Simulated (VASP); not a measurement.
# Mo2C3 (Fd-3m) in VASP: single point with PBE

Aim: the single point of Mo2C3 with PBE.

All numbers are computed with VASP 6.6.1; they aren't measurements. Logs are shortened: lines on timing, memory, paths and dates and some standing lists are left out, and cuts for length are marked.

### Step 1. The cell of the first run

It takes space group Fd-3m (No. 227, cubic). The conventional cell has a = 8.514 Å, b = 8.514 Å, c = 8.514 Å, α = 90.00°, β = 90.00°, γ = 90.00°. Mo (site symmetry -3m) has 2 C at 1.84 Å within 2.4 Å. C (site symmetry -43m) has 4 Mo at 1.84 Å within 2.4 Å. Within 4.0 Å of C (site symmetry -3m) lie 6 Mo at 3.01 Å and 12 C at 3.01 to 3.53 Å.

### Step 2. Single point, PBE

Contents of POSCAR:

```
Mo2C3
1.0
    0.0000000000      4.2568932862      4.2568932862
    4.2568932862      0.0000000000      4.2568932862
    4.2568932862      4.2568932862      0.0000000000
Mo C
4 6
Direct
    0.6250000000      0.6250000000      0.6250000000
    0.6250000000      0.6250000000      0.1250000000
    0.6250000000      0.1250000000      0.6250000000
    0.1250000000      0.6250000000      0.6250000000
    0.5000000000      0.5000000000      0.5000000000
    0.7500000000      0.7500000000      0.7500000000
    0.1250000000      0.1250000000      0.1250000000
    0.1250000000      0.1250000000      0.6250000000
    0.1250000000      0.6250000000      0.1250000000
    0.6250000000      0.1250000000      0.1250000000
```

Contents of INCAR.step1:

```
PREC = Accurate ; ENCUT = 520
EDIFF = 1E-7 ; ISMEAR = 0
SIGMA = 0.1 ; LREAL = F
LASPH = T ; NELM = 80
ALGO = Normal ; ISIF = 2
LWAVE = F ; LCHARG = T
LMAXMIX = 4 ; GGA = PE
NBANDS = 51
```

Contents of KPOINTS.step1:

```
regular mesh
0
Gamma
  8 8 8
```

Contents of INCAR.step2:

```
PREC = Accurate ; ENCUT = 520
EDIFF = 1E-7 ; ISMEAR = -5
SIGMA = 0.1 ; LREAL = F
LASPH = T ; NELM = 80
ALGO = Normal ; ISIF = 2
LWAVE = F ; LCHARG = F
LMAXMIX = 4 ; GGA = PE
LORBIT = 10 ; NBANDS = 51
NEDOS = 2001 ; ICHARG = 11
```

Contents of KPOINTS.step2:

```
regular mesh
0
Gamma
  12 12 12
```

Potentials or basis: VASP PAW PBE potentials, release 64 (Mo_sv, C).

The run is started by

```
> cat potpaw_PBE.64/Mo_sv/POTCAR potpaw_PBE.64/C/POTCAR > POTCAR
> cp INCAR.step1 INCAR
> cp KPOINTS.step1 KPOINTS
> mpirun -np 1 vasp_std > vasp.out
> cp INCAR.step2 INCAR
> cp KPOINTS.step2 KPOINTS
> mpirun -np 1 vasp_std > vasp.out
```

OUTCAR:

```text
PREC = Accurate
   ENCUT = 520
   EDIFF = 1E-7
   ISMEAR = -5
   LREAL = F
   LASPH = T
   NELM = 80
   ISIF = 2
   GGA = PE
   LORBIT = 10
   ICHARG = 11

 ion  position               nearest neighbor table
   1  0.625  0.625  0.625-   5 1.84   6 1.84   4 3.01   2 3.01   3 3.01   2 3.01   3 3.01   4 3.01

   2  0.625  0.625  0.125-   5 1.84   6 1.84   1 3.01   1 3.01   3 3.01   4 3.01   3 3.01   4 3.01

   3  0.625  0.125  0.625-   5 1.84   6 1.84   1 3.01   2 3.01   1 3.01   2 3.01   4 3.01   4 3.01

   4  0.125  0.625  0.625-   5 1.84   6 1.84   1 3.01   2 3.01   3 3.01   1 3.01   2 3.01   3 3.01

   5  0.500  0.500  0.500-   1 1.84   2 1.84   3 1.84   4 1.84
   6  0.750  0.750  0.750-   1 1.84   2 1.84   3 1.84   4 1.84
   7  0.125  0.125  0.125-
   8  0.125  0.125  0.625-
   9  0.125  0.625  0.125-
  10  0.625  0.125  0.125-

  LATTYP: Found a face centered cubic cell.
 ALAT       =     8.5137865724

  Lattice vectors:

 A1 = (   0.0000000000,   4.2568932862,   4.2568932862)
 A2 = (   4.2568932862,   0.0000000000,   4.2568932862)
 A3 = (   4.2568932862,   4.2568932862,   0.0000000000)

Analysis of symmetry for initial positions (statically):
=====================================================================
 Subroutine PRICEL returns:
 Original cell was already a primitive cell.

 Routine SETGRP: Setting up the symmetry group for a
 face centered cubic supercell.

 Subroutine GETGRP returns: Found 48 space group operations
 (whereof 24 operations were pure point group operations)
 out of a pool of 48 trial point group operations.

The static configuration has the point symmetry T_d .
 The point group associated with its full space group is O_h .

Analysis of symmetry for dynamics (positions and initial velocities):
=====================================================================
 Subroutine PRICEL returns:
 Original cell was already a primitive cell.

 Routine SETGRP: Setting up the symmetry group for a
 face centered cubic supercell.

 Subroutine GETGRP returns: Found 48 space group operations
 (whereof 24 operations were pure point group operations)
 out of a pool of 48 trial point group operations.

The dynamic configuration has the point symmetry T_d .
 The point group associated with its full space group is O_h .

 Subroutine INISYM returns: Found 48 space group operations
[... 135 lines left out ...]
     AMIX_MAG =   1.60;   BMIX_MAG =  1.00
  volume/ion in A,a.u.               =      15.43       104.11
  Fermi-wavevector in a.u.,A,eV,Ry     =   1.315231  2.485426 23.535804  1.729833
  Thomas-Fermi vector in A             =   2.445428
   LORBIT       =     10    0 simple, 1 ext, 2 COOP (PROOUT), +10 PAW based schemes
   GGA     = PE    functional components
   LHFCALC =     F    Hartree Fock is set to
   AEXX    =    0.0000 exact exchange contribution
   IVDW    =     0    specifies the selected vdW correction
   LEPSILON=     F    determine dielectric tensor
   LRPA    =     F    only Hartree local field effects (RPA)
 non-spin polarized calculation
 Fermi weights with tetrahedron method with Bloechl corrections
  energy-cutoff  :      520.00
  volume of cell :      154.28
 maximum number of plane-waves:      4184
 NGX is ok and might be reduce to    48

 number of electron      80.0000008 magnetization

 Free energy of the ion-electron system (eV)
  ---------------------------------------------------
  ext. energy  EPLUGINS =         0.00000000
  ---------------------------------------------------
  free energy    TOTEN  =       -67.47017686 eV

  energy without entropy =      -67.47017686  energy(sigma->0) =      -67.47017686

 E-fermi :   5.6236     XC(G=0): -10.8199

 val. band max:        5.6654635587   @ k =   0.5000   0.5000   0.0000
 cond. band min:       5.5764463230   @ k =   0.3333   0.0000   0.0000
 fundamental gap:     -0.0890172357
 Fermi energy:         5.6235912235

 k-point     1 :       0.0000    0.0000    0.0000
  band No.  band energies     occupation
      1     -55.9784      2.00000
      2     -55.8930      2.00000
      3     -55.8930      2.00000
      4     -55.8930      2.00000
      5     -31.1250      2.00000
      6     -30.4173      2.00000
[... 1285 lines left out ...]
     50       7.5334      0.00000
     51       7.5775      0.00000

 [... further k-points ...]

------------------------ aborting loop because EDIFF is reached ----------------------------------------

  FORCE on cell =-STRESS in cart. coord.  units (eV):
  Direction    XX          YY          ZZ          XY          YZ          ZX
  --------------------------------------------------------------------------------------
  -------------------------------------------------------------------------------------
  Total       -0.2215278     -0.2215278     -0.2215278     -0.0000000     -0.0000000     -0.0000000
  in kB       -2.3005438     -2.3005438     -2.3005438     -0.0000000     -0.0000000     -0.0000000
  external PRESSURE =      -2.3005438 kB  Pullay stress =       0.0000000 kB

 VOLUME and BASIS-vectors are now :
 -----------------------------------------------------------------------------
  energy-cutoff  :      520.00
  volume of cell :      154.28
      direct lattice vectors                 reciprocal lattice vectors
     0.000000000  4.256893286  4.256893286    -0.117456550  0.117456550  0.117456550
     4.256893286  0.000000000  4.256893286     0.117456550 -0.117456550  0.117456550
     4.256893286  4.256893286  0.000000000     0.117456550  0.117456550 -0.117456550

 POSITION                                       TOTAL-FORCE (eV/Angst)
 -----------------------------------------------------------------------------------
      5.32112      5.32112      5.32112        -0.000000     -0.000000     -0.000000
      3.19267      3.19267      5.32112        -0.000000     -0.000000     -0.000000
      3.19267      5.32112      3.19267        -0.000000     -0.000000     -0.000000
      5.32112      3.19267      3.19267        -0.000000     -0.000000     -0.000000
      4.25689      4.25689      4.25689         0.000000     -0.000000     -0.000000
      6.38534      6.38534      6.38534         0.000000      0.000000      0.000000
      1.06422      1.06422      1.06422        -0.000000     -0.000000     -0.000000
      3.19267      3.19267      1.06422        -0.000000     -0.000000     -0.000000
      3.19267      1.06422      3.19267        -0.000000     -0.000000     -0.000000
      1.06422      3.19267      3.19267        -0.000000     -0.000000     -0.000000
 -----------------------------------------------------------------------------------
    total drift:                                0.000000     -0.000000     -0.000000

  FREE ENERGIE OF THE ION-ELECTRON SYSTEM (eV)
  ---------------------------------------------------
  free  energy   TOTEN  =       -67.4701768625 eV

  energy  without entropy=      -67.4701768625  energy(sigma->0) =      -67.47017686

 total charge

# of ion       s       p       d       tot
------------------------------------------
    1        2.286   6.214   4.042  12.542
    2        2.286   6.214   4.042  12.542
    3        2.286   6.214   4.042  12.542
    4        2.286   6.214   4.042  12.542
    5        0.994   1.724   0.000   2.718
    6        0.994   1.724   0.000   2.718
    7        1.022   0.951   0.000   1.973
    8        1.022   0.951   0.000   1.973
    9        1.022   0.951   0.000   1.973
   10        1.022   0.951   0.000   1.973
--------------------------------------------------
tot         15.219  32.108  16.169  63.496
```

OUTCAR.step1:

```text
PREC = Accurate
   ENCUT = 520
   EDIFF = 1E-7
   ISMEAR = 0
   LREAL = F
[... 1555 lines left out ...]
      1.06422      1.06422      1.06422         0.000000     -0.000000      0.000000
      3.19267      3.19267      1.06422         0.000000     -0.000000      0.000000
      3.19267      1.06422      3.19267         0.000000     -0.000000      0.000000
      1.06422      3.19267      3.19267         0.000000     -0.000000      0.000000
 -----------------------------------------------------------------------------------
    total drift:                                0.000000     -0.000000     -0.000000

  FREE ENERGIE OF THE ION-ELECTRON SYSTEM (eV)
  ---------------------------------------------------
  free  energy   TOTEN  =       -67.4929473516 eV

  energy  without entropy=      -67.4465338866  energy(sigma->0) =      -67.46974062
```

OSZICAR.step1:

```text
N       E                     dE             d eps       ncg     rms          rms(c)
DAV:   1     0.772411417540E+03    0.77241E+03   -0.47098E+04  3190   0.152E+03
DAV:   2    -0.382020110336E+02   -0.81061E+03   -0.78182E+03  3326   0.430E+02
DAV:   3    -0.817356480974E+02   -0.43534E+02   -0.41746E+02  4140   0.866E+01
DAV:   4    -0.832462206370E+02   -0.15106E+01   -0.14451E+01  3876   0.134E+01
DAV:   5    -0.833135691608E+02   -0.67349E-01   -0.66220E-01  4102   0.228E+00    0.655E+01
DAV:   6    -0.751025326970E+02    0.82110E+01   -0.15434E+02  3955   0.424E+01    0.224E+01
DAV:   7    -0.718261487423E+02    0.32764E+01   -0.81038E+01  4267   0.263E+01    0.182E+01
DAV:   8    -0.675089183347E+02    0.43172E+01   -0.20227E+01  4060   0.112E+01    0.757E+00
DAV:   9    -0.674978705528E+02    0.11048E-01   -0.10236E+00  3884   0.368E+00    0.182E+00
DAV:  10    -0.674928705557E+02    0.50000E-02   -0.79325E-02  3941   0.903E-01    0.591E-01
DAV:  11    -0.674930779356E+02   -0.20738E-03   -0.83827E-03  3964   0.360E-01    0.112E-01
DAV:  12    -0.674929446440E+02    0.13329E-03   -0.13496E-03  3849   0.114E-01    0.317E-02
DAV:  13    -0.674929465861E+02   -0.19421E-05   -0.69668E-05  4220   0.322E-02    0.112E-02
DAV:  14    -0.674929483980E+02   -0.18119E-05   -0.12612E-05  3894   0.117E-02    0.582E-03
DAV:  15    -0.674929473877E+02    0.10103E-05   -0.14606E-06  3756   0.471E-03    0.958E-04
DAV:  16    -0.674929473516E+02    0.36134E-07   -0.58501E-08  2334   0.129E-03
   1 F= -.67492947E+02 E0= -.67469741E+02  d E =-.464135E-01
```

It took 10 min on 1 thread of Intel Xeon Platinum 8559C (Emerald Rapids), shared host; peak memory 0.57 GiB.

Results:

```yaml
Valence_electrons_inside_the_program's_atomic_spheres: Mo 12.54; C 2.72, 1.97 (each value once)
```
